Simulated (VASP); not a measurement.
# SiO (F-43m) in VASP: single point with PBE

Aim: the single point of SiO with PBE.

All numbers are computed with VASP 6.6.1; they aren't measurements. Logs are shortened: lines on timing, memory, paths and dates and some standing lists are left out, and cuts for length are marked.

**1. The cell of the first run**

It takes space group F-43m (No. 216, cubic). The conventional cell has a = 4.867 Å, b = 4.867 Å, c = 4.867 Å, α = 90.00°, β = 90.00°, γ = 90.00°. Si (site symmetry -43m) has 4 O at 2.11 Å within 2.8 Å. O (site symmetry -43m) has 4 Si at 2.11 Å within 2.8 Å.

The cell was generated, and may not be a known phase.

**2. Single point, PBE**

The input, INCAR:

```
SYSTEM = SiO
  PREC = Accurate
  ENCUT = 600
  EDIFF = 1E-6
  ISMEAR = 0
  SIGMA = 0.1
  LREAL = .FALSE.
  LASPH = .TRUE.
  NELM = 120
  ALGO = Normal
  ISIF = 2
  LWAVE = .FALSE.
  LCHARG = .FALSE.
  GGA = PE
  NBANDS = 12
  GGA_COMPAT = .FALSE.
```

The input, KPOINTS:

```
regular mesh
0
G
  20 20 20
  0 0 0
```

The input, POSCAR:

```
SiO
1.0
    0.0000000000      2.4336909428      2.4336909428
    2.4336909428      0.0000000000      2.4336909428
    2.4336909428      2.4336909428      0.0000000000
Si O
1 1
Direct
    0.0000000000      0.0000000000      0.0000000000
    0.2500000000      0.2500000000      0.2500000000
```

Potentials or basis: VASP PAW PBE potentials, release 64 (Si, O).

On the command line:

```
$ cat potpaw_PBE.64/Si/POTCAR potpaw_PBE.64/O/POTCAR > POTCAR
$ mpirun -np 1 vasp_std > vasp.out
```

OUTCAR:

```text
SYSTEM = SiO
   PREC = Accurate
   ENCUT = 600
   EDIFF = 1E-6
   ISMEAR = 0
   LREAL = .FALSE.
   LASPH = .TRUE.
   NELM = 120
   ISIF = 2
   GGA = PE

 ion  position               nearest neighbor table
   1  0.000  0.000  0.000-   2 2.11   2 2.11   2 2.11   2 2.11
   2  0.250  0.250  0.250-   1 2.11   1 2.11   1 2.11   1 2.11

  LATTYP: Found a face centered cubic cell.
 ALAT       =     4.8673818856

  Lattice vectors:

 A1 = (   0.0000000000,   2.4336909428,   2.4336909428)
 A2 = (   2.4336909428,   0.0000000000,   2.4336909428)
 A3 = (   2.4336909428,   2.4336909428,   0.0000000000)

Analysis of symmetry for initial positions (statically):
=====================================================================
 Subroutine PRICEL returns:
 Original cell was already a primitive cell.

 Routine SETGRP: Setting up the symmetry group for a
 face centered cubic supercell.

 Subroutine GETGRP returns: Found 24 space group operations
 (whereof 24 operations were pure point group operations)
 out of a pool of 48 trial point group operations.

The static configuration has the point symmetry T_d .

Analysis of symmetry for dynamics (positions and initial velocities):
=====================================================================
 Subroutine PRICEL returns:
 Original cell was already a primitive cell.

 Routine SETGRP: Setting up the symmetry group for a
 face centered cubic supercell.

 Subroutine GETGRP returns: Found 24 space group operations
 (whereof 24 operations were pure point group operations)
 out of a pool of 48 trial point group operations.

The dynamic configuration has the point symmetry T_d .

 Subroutine INISYM returns: Found 24 space group operations
 (whereof 24 operations are pure point group operations),
 and found     1 'primitive' translations

----------------------------------------------------------------------------------------

                                     Primitive cell

  volume of cell :      28.8288

  direct lattice vectors                    reciprocal lattice vectors
     0.000000000  2.433690943  2.433690943    -0.205449259  0.205449259  0.205449259
     2.433690943  0.000000000  2.433690943     0.205449259 -0.205449259  0.205449259
     2.433690943  2.433690943  0.000000000     0.205449259  0.205449259 -0.205449259

  length of vectors
     3.441758738  3.441758738  3.441758738     0.355848554  0.355848554  0.355848554

  position of ions in fractional coordinates (direct lattice)
     0.000000000  0.000000000  0.000000000
     0.250000000  0.250000000  0.250000000

  ion indices of the primitive-cell ions
   primitive index   ion index
                 1           1
                 2           2

----------------------------------------------------------------------------------------

 KPOINTS: regular mesh

Automatic generation of k-mesh.
 Grid dimensions read from file:
 generate k-points for:   20   20   20

 Generating k-lattice:

  Cartesian coordinates                     Fractional coordinates (reciprocal lattice)
    -0.010272463  0.010272463  0.010272463     0.050000000  0.000000000  0.000000000
     0.010272463 -0.010272463  0.010272463     0.000000000  0.050000000  0.000000000
     0.010272463  0.010272463 -0.010272463     0.000000000  0.000000000  0.050000000

  Length of vectors
     0.017792428  0.017792428  0.017792428

  Shift w.r.t. Gamma in fractional coordinates (k-lattice)
     0.000000000  0.000000000  0.000000000

 Subroutine IBZKPT returns following result:
 ===========================================

 Found    256 irreducible k-points:

 Following reciprocal coordinates:
            Coordinates               Weight
  0.000000  0.000000  0.000000      1.000000
  0.050000  0.000000  0.000000      8.000000
  0.100000  0.000000  0.000000      8.000000
  0.150000  0.000000  0.000000      8.000000
  0.200000  0.000000  0.000000      8.000000
  0.250000  0.000000  0.000000      8.000000
[... 16 lines left out ...]
 -0.400000  0.050000  0.000000     24.000000
 -0.350000  0.050000  0.000000     24.000000
 [... further k-points ...]
   k-points           NKPTS =    256   k-points in BZ     NKDIM =    256   number of bands    NBANDS=     12
   number of dos      NEDOS =    301   number of ions     NIONS =      2
   total plane-waves  NPLWV =  21952
   dimension x,y,z NGX =    28 NGY =   28 NGZ =   28
   dimension x,y,z NGXF=    56 NGYF=   56 NGZF=   56
   ions per type =               1   1
   NGX,Y,Z   is equivalent  to a cutoff of  13.52, 13.52, 13.52 a.u.
   NGXF,Y,Z  is equivalent  to a cutoff of  27.05, 27.05, 27.05 a.u.
 SYSTEM =  SiO
   PREC   = accura    normal or accurate (medium, high low for compatibility)
   ISTART =      0    job   : 0-new  1-cont  2-samecut
   ICHARG =      2    charge: 1-file 2-atom 10-const
   ISPIN  =      1    spin polarized calculation?
   LNONCOLLINEAR =      F non collinear calculations
   LSORBIT =      F    spin-orbit coupling
   LASPH  =      T    aspherical Exc in radial PAW
   ENCUT  =  600.0 eV  44.10 Ry    6.64 a.u.   6.87  6.87  6.87*2*pi/ulx,y,z
   NELM   =    120;   NELMIN=  2; NELMDL= -5     # of ELM steps
   EDIFF  = 0.1E-05   stopping-criterion for ELM
   LREAL  =      F    real-space projection
   EDIFFG = 0.1E-04   stopping-criterion for IOM
   NSW    =      0    number of steps for IOM
   IBRION =     -1    ionic relax: 0-MD 1-quasi-New 2-CG
   NFREE  =      0    steps in history (QN), initial steepest desc. (CG)
   ISIF   =      2    stress and relaxation
   ISYM   =      2    0-nonsym 1-usesym 2-fastsym
   POTIM  = 0.5000    time-step for ionic-motion
   TEBEG  =    0.0;   TEEND  =   0.0 temperature during run
   PSTRESS=    0.0 pullay stress
   NELECT =      10.0000    total number of electrons
   NUPDOWN=      -1.0000    fix difference up-down
   EMIN   =  10.00;   EMAX   =-10.00  energy-range for DOS
   EFERMI =   0.00;   METHOD = LEGACY
   ISMEAR =     0;   SIGMA  =   0.10  broadening in eV -4-tet -1-fermi 0-gaus
   EFERMI_NEDOS =   21; number of points for ismear=-14 and -15
   IALGO  =     38    algorithm
   IMIX   =      4    mixing-type and parameters
     AMIX     =   0.40;   BMIX     =  1.00
     AMIX_MAG =   1.60;   BMIX_MAG =  1.00
  volume/ion in A,a.u.               =      14.41        97.27
  Fermi-wavevector in a.u.,A,eV,Ry     =   1.150269  2.173693 18.002123  1.323119
  Thomas-Fermi vector in A             =   2.286934
   LORBIT       =      0    0 simple, 1 ext, 2 COOP (PROOUT), +10 PAW based schemes
   GGA     = PE    functional components
   LHFCALC =     F    Hartree Fock is set to
   AEXX    =    0.0000 exact exchange contribution
   IVDW    =     0    specifies the selected vdW correction
   LEPSILON=     F    determine dielectric tensor
   LRPA    =     F    only Hartree local field effects (RPA)
 non-spin polarized calculation
 Gauss-broadening in eV      SIGMA  =   0.10
  energy-cutoff  :      600.00
  volume of cell :       28.83
 maximum number of plane-waves:       982
   NGX = 13   NGY = 13   NGZ = 13

 number of electron      10.0000002 magnetization

 Free energy of the ion-electron system (eV)
  ---------------------------------------------------
  ext. energy  EPLUGINS =         0.00000000
  ---------------------------------------------------
  free energy    TOTEN  =       -11.01652347 eV

  energy without entropy =      -11.01293780  energy(sigma->0) =      -11.01473064

 E-fermi :   6.3400     XC(G=0):  -9.9334

 val. band max:        6.3370873723   @ k =   0.5000   0.4000   0.0500
 cond. band min:       6.3524436086   @ k =  -0.3000   0.4000   0.1500
 fundamental gap:      0.0153562362
 Fermi energy:         6.3400397327

 k-point     1 :       0.0000    0.0000    0.0000
  band No.  band energies     occupation
      1     -14.6105      2.00000
      2       0.2146      2.00000
      3       0.9727      2.00000
      4       0.9727      2.00000
      5       0.9727      2.00000
      6       9.9564      0.00000
      7       9.9564      0.00000
      8       9.9564      0.00000
      9      16.6728      0.00000
     10      17.8085      0.00000
     11      17.8085      0.00000
     12      18.5231      0.00000

 k-point     2 :       0.0500    0.0000    0.0000
  band No.  band energies     occupation
      1     -14.5962      2.00000
      2      -0.1098      2.00000
      3       0.9614      2.00000
      4       0.9614      2.00000
      5       1.2927      2.00000
      6       9.8520      0.00000
      7       9.9771      0.00000
      8       9.9771      0.00000
      9      16.8268      0.00000
     10      17.4433      0.00000
     11      17.4433      0.00000
     12      18.3989      0.00000

 k-point     3 :       0.1000    0.0000    0.0000
  band No.  band energies     occupation
      1     -14.5543      2.00000
      2      -0.6421      2.00000
      3       0.9289      2.00000
      4       0.9289      2.00000
      5       1.8097      2.00000
      6       9.5806      0.00000
      7      10.0328      0.00000
      8      10.0328      0.00000
      9      16.9573      0.00000
     10      16.9573      0.00000
     11      17.1499      0.00000
     12      18.2014      0.00000
[... 286 lines left out ...]
 k-point    23 :      -0.4000    0.0500    0.0000
  band No.  band energies     occupation
      1     -14.0032      2.00000
      2      -3.2656      2.00000
      3       0.4429      2.00000
      4       0.5963      2.00000
      5       3.9428      2.00000
      6       8.2240      0.00000
      7      10.0906      0.00000
      8      10.2021      0.00000
      9      16.0442      0.00000
     10      16.7446      0.00000
     11      17.1351      0.00000
     12      20.0131      0.00000

 k-point    24 :      -0.3500    0.0500    0.0000
  band No.  band energies     occupation
      1     -14.0720      2.00000
      2      -3.0410      2.00000
      3       0.4718      2.00000
      4       0.6483      2.00000
      5       3.8403      2.00000
      6       8.2512      0.00000
      7      10.1302      0.00000
      8      10.2228      0.00000
      9      16.0539      0.00000
     10      16.3810      0.00000
     11      17.0704      0.00000
     12      20.1749      0.00000

 [... further k-points ...]

------------------------ aborting loop because EDIFF is reached ----------------------------------------

  FORCE on cell =-STRESS in cart. coord.  units (eV):
  Direction    XX          YY          ZZ          XY          YZ          ZX
  --------------------------------------------------------------------------------------
  -------------------------------------------------------------------------------------
  Total       -0.0077289     -0.0077289     -0.0077289      0.0000000     -0.0000000     -0.0000000
  in kB       -0.4295399     -0.4295399     -0.4295399      0.0000000     -0.0000000     -0.0000000
  external PRESSURE =      -0.4295399 kB  Pullay stress =       0.0000000 kB

 VOLUME and BASIS-vectors are now :
 -----------------------------------------------------------------------------
  energy-cutoff  :      600.00
  volume of cell :       28.83
      direct lattice vectors                 reciprocal lattice vectors
     0.000000000  2.433690943  2.433690943    -0.205449259  0.205449259  0.205449259
     2.433690943  0.000000000  2.433690943     0.205449259 -0.205449259  0.205449259
     2.433690943  2.433690943  0.000000000     0.205449259  0.205449259 -0.205449259

 POSITION                                       TOTAL-FORCE (eV/Angst)
 -----------------------------------------------------------------------------------
      0.00000      0.00000      0.00000         0.000000     -0.000000      0.000000
      1.21685      1.21685      1.21685        -0.000000      0.000000     -0.000000
 -----------------------------------------------------------------------------------
    total drift:                                0.000000      0.000000      0.000000

  FREE ENERGIE OF THE ION-ELECTRON SYSTEM (eV)
  ---------------------------------------------------
  free  energy   TOTEN  =       -11.0165234727 eV

  energy  without entropy=      -11.0129378025  energy(sigma->0) =      -11.01473064
```

Wall time 71 s (1 thread of Intel Xeon (Emerald Rapids), shared host); peak memory 0.23 GiB.

Results:

```yaml
Free_energy: -11.0165 eV
Pressure: 0.0 GPa
Band_gap_on_the_k_mesh: zero (bands 5 and 6 overlap by 0.53 eV)
```

Levels at points of the mesh, in eV from the Fermi level:
| k point | band 3 | band 4 | band 5 | band 6 | band 7 | band 8 |
| --- | --- | --- | --- | --- | --- | --- |
| (0.00, 0.00, 0.00) | -5.37 | -5.37 | -5.37 | 3.62 | 3.62 | 3.62 |
| (0.50, 0.00, 0.00) | -5.78 | -5.78 | -2.48 | 1.91 | 3.81 | 3.81 |
| (0.50, 0.50, 0.00) | -6.60 | -6.60 | -1.48 | -0.18 | 5.33 | 5.33 |
